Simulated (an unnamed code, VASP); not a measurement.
## Two plane-wave programs on C

```xyz
4
Lattice="1.2158 -2.1058 0.0000 1.2158 2.1058 0.0000 0.0000 0.0000 7.3189" Properties=species:S:1:pos:R:3 pbc="T T T"
C     1.2158    1.7546    5.5122
C     1.2158   -0.3512    1.8068
C     1.2158   -1.7546    1.8068
C     1.2158    0.3512    5.5122
```

Alike in both runs: task single point; functional PBEsol; k mesh 16 × 16 × 5; no spin polarisation.

```csv
,VASP,unnamed code
version,VASP 6.6.1,unnamed code
potentials or method,"VASP PAW PBE potentials, release 64 (C), cutoff 600 eV","plane waves, PAW"
occupations,"fermi-dirac, width 0.1 eV",fermi-dirac
valence electrons in the cell,16,16
```

```tsv
	VASP	unnamed code	unnamed code less VASP
pressure (GPa)	9.3	9.1	-0.25
traceless stress, the component that is largest in VASP (GPa)	-9.49	-8.94	+0.554
```

VASP's potentials were made for PBE, not for PBEsol.
